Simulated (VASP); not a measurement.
# W in VASP: single point with PBEsol

Aim: the single point of W with PBEsol.

Everything below comes from runs of VASP 6.6.1. Logs are shortened: lines on timing, memory, paths and dates and some standing lists are left out, and cuts for length are marked.

## (1) The cell of the first run

The cell holds a slab with vacuum, 9 atoms: a = 3.154 Å, b = 3.154 Å, c = 28.618 Å, α = 90.00°, β = 90.00°, γ = 90.00°.

## (2) Single point, PBEsol

Input file INCAR:

```
ALGO = Normal
DIPOL = 0.5 0.5 0.500
EDIFF = 1E-6
ENCUT = 520
GGA = PS
IDIPOL = 3
ISIF = 2
ISMEAR = 1
KPAR = 4
LASPH = True
LCHARG = True
LDIPOL = True
LREAL = False
LVACPOTAV = True
LVHAR = True
LWAVE = False
NBANDS = 73
NELM = 60
PREC = Accurate
SIGMA = 0.1
```

Input file KPOINTS:

```
k-points
0
Gamma
  17 17 1
```

Input file POSCAR:

```
W
1.0
    3.1544505420      0.0000000000      0.0000000000
    0.0000000000      3.1544505420      0.0000000000
    0.0000000000      0.0000000000     28.6178021660
W
9
Direct
    0.0000000000      0.0000000000      0.2795462752
    0.5000000000      0.5000000000      0.3346597064
    0.0000000000      0.0000000000      0.3897731376
    0.5000000000      0.5000000000      0.4448865688
    0.0000000000      0.0000000000      0.5000000000
    0.5000000000      0.5000000000      0.5551134312
    0.0000000000      0.0000000000      0.6102268624
    0.5000000000      0.5000000000      0.6653402936
    0.0000000000      0.0000000000      0.7204537248
```

Potentials or basis: VASP PAW PBE potentials, release 64 (W_sv).

The run is started by

```console
> cat potpaw_PBE.64/W_sv/POTCAR > POTCAR
> mpirun -np 4 vasp_std > vasp.out
```

OUTCAR:

```text
EDIFF = 1E-6
   ENCUT = 520
   GGA = PS
   ISIF = 2
   ISMEAR = 1
   LASPH = True
   LREAL = False
   NELM = 60
   PREC = Accurate

 ion  position               nearest neighbor table
   1  0.000  0.000  0.280-   2 2.73   2 2.73   2 2.73   2 2.73   3 3.15
   2  0.500  0.500  0.335-   1 2.73   1 2.73   1 2.73   1 2.73   3 2.73   3 2.73   3 2.73   3 2.73
                             4 3.15
   3  0.000  0.000  0.390-   4 2.73   4 2.73   4 2.73   4 2.73   2 2.73   2 2.73   2 2.73   2 2.73
                             5 3.15   1 3.15
   4  0.500  0.500  0.445-   3 2.73   5 2.73   3 2.73   5 2.73   3 2.73   5 2.73   3 2.73   5 2.73
                             6 3.15   2 3.15
   5  0.000  0.000  0.500-   4 2.73   6 2.73   4 2.73   6 2.73   4 2.73   6 2.73   4 2.73   6 2.73
                             3 3.15   7 3.15
   6  0.500  0.500  0.555-   5 2.73   7 2.73   5 2.73   7 2.73   5 2.73   7 2.73   5 2.73   7 2.73
                             4 3.15   8 3.15
   7  0.000  0.000  0.610-   6 2.73   6 2.73   6 2.73   6 2.73   8 2.73   8 2.73   8 2.73   8 2.73
                             5 3.15   9 3.15
   8  0.500  0.500  0.665-   9 2.73   9 2.73   9 2.73   9 2.73   7 2.73   7 2.73   7 2.73   7 2.73
                             6 3.15
   9  0.000  0.000  0.720-   8 2.73   8 2.73   8 2.73   8 2.73   7 3.15

  LATTYP: Found a simple tetragonal cell.
 ALAT       =     3.1544505420
 C/A-ratio  =     9.0721987189

  Lattice vectors:

 A1 = (   3.1544505420,   0.0000000000,   0.0000000000)
 A2 = (   0.0000000000,   3.1544505420,   0.0000000000)
 A3 = (   0.0000000000,   0.0000000000,  28.6178021660)

Analysis of symmetry for initial positions (statically):
=====================================================================
 Subroutine PRICEL returns:
 Original cell was already a primitive cell.

 Routine SETGRP: Setting up the symmetry group for a
 simple tetragonal supercell.

 Subroutine GETGRP returns: Found 16 space group operations
 (whereof 16 operations were pure point group operations)
 out of a pool of 16 trial point group operations.

The static configuration has the point symmetry D_4h.

Analysis of symmetry for dynamics (positions and initial velocities):
=====================================================================
 Subroutine PRICEL returns:
 Original cell was already a primitive cell.

 Routine SETGRP: Setting up the symmetry group for a
 simple tetragonal supercell.

 Subroutine GETGRP returns: Found 16 space group operations
 (whereof 16 operations were pure point group operations)
 out of a pool of 16 trial point group operations.

The dynamic configuration has the point symmetry D_4h.

 Subroutine INISYM returns: Found 16 space group operations
 (whereof 16 operations are pure point group operations),
 and found     1 'primitive' translations

----------------------------------------------------------------------------------------

                                     Primitive cell

  volume of cell :     284.7631

  direct lattice vectors                    reciprocal lattice vectors
     3.154450542  0.000000000  0.000000000     0.317012420  0.000000000  0.000000000
     0.000000000  3.154450542  0.000000000     0.000000000  0.317012420  0.000000000
     0.000000000  0.000000000 28.617802166     0.000000000  0.000000000  0.034943284

  length of vectors
     3.154450542  3.154450542 28.617802166     0.317012420  0.317012420  0.034943284

  position of ions in fractional coordinates (direct lattice)
     0.000000000  0.000000000  0.279546275
     0.500000000  0.500000000  0.334659706
     0.000000000  0.000000000  0.389773138
     0.500000000  0.500000000  0.444886569
     0.000000000  0.000000000  0.500000000
     0.500000000  0.500000000  0.555113431
     0.000000000  0.000000000  0.610226862
     0.500000000  0.500000000  0.665340294
     0.000000000  0.000000000  0.720453725

  ion indices of the primitive-cell ions
   primitive index   ion index
                 1           1
                 2           2
                 3           3
                 4           4
                 5           5
                 6           6
                 7           7
                 8           8
                 9           9

----------------------------------------------------------------------------------------

 KPOINTS: k-points

Automatic generation of k-mesh.
 Grid dimensions read from file:
 generate k-points for:   17   17    1

 Generating k-lattice:

  Cartesian coordinates                     Fractional coordinates (reciprocal lattice)
     0.018647789  0.000000000  0.000000000     0.058823529  0.000000000  0.000000000
     0.000000000  0.018647789  0.000000000     0.000000000  0.058823529  0.000000000
     0.000000000  0.000000000  0.034943284     0.000000000  0.000000000  1.000000000

  Length of vectors
     0.018647789  0.018647789  0.034943284

  Shift w.r.t. Gamma in fractional coordinates (k-lattice)
     0.000000000  0.000000000  0.000000000

 Subroutine IBZKPT returns following result:
 ===========================================

 Found     45 irreducible k-points:

 Following reciprocal coordinates:
            Coordinates               Weight
  0.000000  0.000000  0.000000      1.000000
  0.058824  0.000000  0.000000      4.000000
  0.117647  0.000000  0.000000      4.000000
  0.176471  0.000000  0.000000      4.000000
  0.235294  0.000000  0.000000      4.000000
  0.294118  0.000000  0.000000      4.000000
[... 16 lines left out ...]
  0.411765  0.117647  0.000000      8.000000
  0.470588  0.117647  0.000000      8.000000
 [... further k-points ...]
   k-points           NKPTS =     45   k-points in BZ     NKDIM =     45   number of bands    NBANDS=     73
   number of dos      NEDOS =    301   number of ions     NIONS =      9
   total plane-waves  NPLWV = 124416
   dimension x,y,z NGX =    24 NGY =   24 NGZ =  216
   dimension x,y,z NGXF=    48 NGYF=   48 NGZF=  432
   ions per type =               9
   NGX,Y,Z   is equivalent  to a cutoff of  12.65, 12.65, 12.55 a.u.
   NGXF,Y,Z  is equivalent  to a cutoff of  25.30, 25.30, 25.10 a.u.
 SYSTEM =  unknown system
   PREC   = accura    normal or accurate (medium, high low for compatibility)
   ISTART =      0    job   : 0-new  1-cont  2-samecut
   ICHARG =      2    charge: 1-file 2-atom 10-const
   ISPIN  =      1    spin polarized calculation?
   LNONCOLLINEAR =      F non collinear calculations
   LSORBIT =      F    spin-orbit coupling
   LASPH  =      T    aspherical Exc in radial PAW
   ENCUT  =  520.0 eV  38.22 Ry    6.18 a.u.   5.87  5.87 53.21*2*pi/ulx,y,z
   NELM   =     60;   NELMIN=  2; NELMDL= -5     # of ELM steps
   EDIFF  = 0.1E-05   stopping-criterion for ELM
   LREAL  =      F    real-space projection
   EDIFFG = 0.1E-04   stopping-criterion for IOM
   NSW    =      0    number of steps for IOM
   IBRION =     -1    ionic relax: 0-MD 1-quasi-New 2-CG
   NFREE  =      0    steps in history (QN), initial steepest desc. (CG)
   ISIF   =      2    stress and relaxation
   ISYM   =      2    0-nonsym 1-usesym 2-fastsym
   POTIM  = 0.5000    time-step for ionic-motion
   TEBEG  =    0.0;   TEEND  =   0.0 temperature during run
   PSTRESS=    0.0 pullay stress
   NELECT =     126.0000    total number of electrons
   NUPDOWN=      -1.0000    fix difference up-down
   EMIN   =  10.00;   EMAX   =-10.00  energy-range for DOS
   EFERMI =   0.00;   METHOD = LEGACY
   ISMEAR =     1;   SIGMA  =   0.10  broadening in eV -4-tet -1-fermi 0-gaus
   EFERMI_NEDOS =   21; number of points for ismear=-14 and -15
   IALGO  =     38    algorithm
   IMIX   =      4    mixing-type and parameters
     AMIX     =   0.40;   BMIX     =  1.00
     AMIX_MAG =   1.60;   BMIX_MAG =  1.00
  volume/ion in A,a.u.               =      31.64       213.52
  Fermi-wavevector in a.u.,A,eV,Ry     =   1.247490  2.357414 21.173815  1.556232
  Thomas-Fermi vector in A             =   2.381620
   LORBIT       =      0    0 simple, 1 ext, 2 COOP (PROOUT), +10 PAW based schemes
   GGA     = PS    functional components
   LHFCALC =     F    Hartree Fock is set to
   AEXX    =    0.0000 exact exchange contribution
   IVDW    =     0    specifies the selected vdW correction
   LEPSILON=     F    determine dielectric tensor
   LRPA    =     F    only Hartree local field effects (RPA)
 non-spin polarized calculation
 Methfessel and Paxton  Order N= 1 SIGMA  =   0.10
  energy-cutoff  :      520.00
  volume of cell :      284.76
 maximum number of plane-waves:      7760
 NGX is ok and might be reduce to    24

 number of electron     126.0000003 magnetization

 dipolmoment           0.000000      0.000000     -0.000000 electrons x Angstroem

 Free energy of the ion-electron system (eV)
  ---------------------------------------------------
  ext. energy  EPLUGINS =         0.00000000
  ---------------------------------------------------
  free energy    TOTEN  =      -118.48481333 eV

  energy without entropy =     -118.48303031  energy(sigma->0) =     -118.48421899

 E-fermi :   3.5198     XC(G=0):  -7.7270

 val. band max:        3.5169136952   @ k =   0.1176   0.0000   0.0000
 cond. band min:       3.5231394782   @ k =   0.1176   0.0000   0.0000
 fundamental gap:      0.0062257830
 Fermi energy:         3.5198414570

 k-point     1 :       0.0000    0.0000    0.0000
  band No.  band energies     occupation
      1     -70.5495      2.00000
      2     -70.4958      2.00000
      3     -70.4747      2.00000
      4     -70.3841      2.00000
      5     -70.3799      2.00000
      6     -70.3317      2.00000
[... 65 lines left out ...]
     72       5.2381     -0.00000
     73       5.4427     -0.00000

 k-point     2 :       0.0588    0.0000    0.0000
  band No.  band energies     occupation
      1     -70.5476      2.00000
      2     -70.4942      2.00000
      3     -70.4737      2.00000
      4     -70.3830      2.00000
      5     -70.3791      2.00000
      6     -70.3321      2.00000
[... 65 lines left out ...]
     72       5.2028     -0.00000
     73       5.2849     -0.00000

 k-point     3 :       0.1176    0.0000    0.0000
  band No.  band energies     occupation
      1     -70.5421      2.00000
      2     -70.4893      2.00000
      3     -70.4708      2.00000
      4     -70.3800      2.00000
      5     -70.3767      2.00000
      6     -70.3333      2.00000
[... 1585 lines left out ...]
     72       5.2283     -0.00000
     73       5.6319      0.00000

 k-point    24 :       0.4706    0.1176    0.0000
  band No.  band energies     occupation
      1     -70.4833      2.00000
      2     -70.4350      2.00000
      3     -70.4347      2.00000
      4     -70.3555      2.00000
      5     -70.3511      2.00000
      6     -70.3421      2.00000
[... 65 lines left out ...]
     72       5.3448     -0.00000
     73       5.6874      0.00000

 [... further k-points ...]

------------------------ aborting loop because EDIFF is reached ----------------------------------------

  FORCE on cell =-STRESS in cart. coord.  units (eV):
  Direction    XX          YY          ZZ          XY          YZ          ZX
  --------------------------------------------------------------------------------------
  -------------------------------------------------------------------------------------
  Total       -9.1799512     -9.1799512     -5.9058640      0.0000000      0.0000000     -0.0000000
  in kB      -51.6496324    -51.6496324    -33.2284669      0.0000000      0.0000000     -0.0000000
  external PRESSURE =     -45.5092439 kB  Pullay stress =       0.0000000 kB

 VOLUME and BASIS-vectors are now :
 -----------------------------------------------------------------------------
  energy-cutoff  :      520.00
  volume of cell :      284.76
      direct lattice vectors                 reciprocal lattice vectors
     3.154450542  0.000000000  0.000000000     0.317012420  0.000000000  0.000000000
     0.000000000  3.154450542  0.000000000     0.000000000  0.317012420  0.000000000
     0.000000000  0.000000000 28.617802166     0.000000000  0.000000000  0.034943284

 POSITION                                       TOTAL-FORCE (eV/Angst)
 -----------------------------------------------------------------------------------
      0.00000      0.00000      8.00000        -0.000000      0.000000      1.730018
      1.57723      1.57723      9.57723        -0.000000      0.000000     -1.648146
      0.00000      0.00000     11.15445        -0.000000      0.000000     -0.095941
      1.57723      1.57723     12.73168        -0.000000     -0.000000      0.055805
      0.00000      0.00000     14.30890        -0.000000      0.000000      0.000000
      1.57723      1.57723     15.88613         0.000000     -0.000000     -0.055805
      0.00000      0.00000     17.46335        -0.000000      0.000000      0.095941
      1.57723      1.57723     19.04058         0.000000      0.000000      1.648146
      0.00000      0.00000     20.61780        -0.000000     -0.000000     -1.730018
 -----------------------------------------------------------------------------------
    total drift:                                0.000000     -0.000000      0.000000

  FREE ENERGIE OF THE ION-ELECTRON SYSTEM (eV)
  ---------------------------------------------------
  free  energy   TOTEN  =      -118.4848133285 eV

  energy  without entropy=     -118.4830303078  energy(sigma->0) =     -118.48421899

 vacuum level on the upper side and lower side of the slab         7.825         7.825
```

It took 13 min on 4 MPI ranks of Intel Xeon Platinum 8259CL at 2.50GHz (Skylake/Cascade Lake), shared host; peak memory 0.76 GiB.

Results:

- Free energy: -118.4848 eV
- Largest force: 1.730 eV/Å
- Band gap on the k mesh: zero (bands 63 and 64 overlap by 2.14 eV)

Forces in eV/Å, atoms in the order of the input:
```
W    0.000  0.000  1.730
W    0.000  0.000 -1.648
W    0.000  0.000 -0.096
W    0.000  0.000  0.056
W    0.000  0.000  0.000
W    0.000  0.000 -0.056
W    0.000  0.000  0.096
W    0.000  0.000  1.648
W    0.000  0.000 -1.730
```

Caveat: the PAW data sets were made with another functional, which shifts forces and pressure a little; spin-orbit coupling is left out, which moves the levels of the heavy elements.
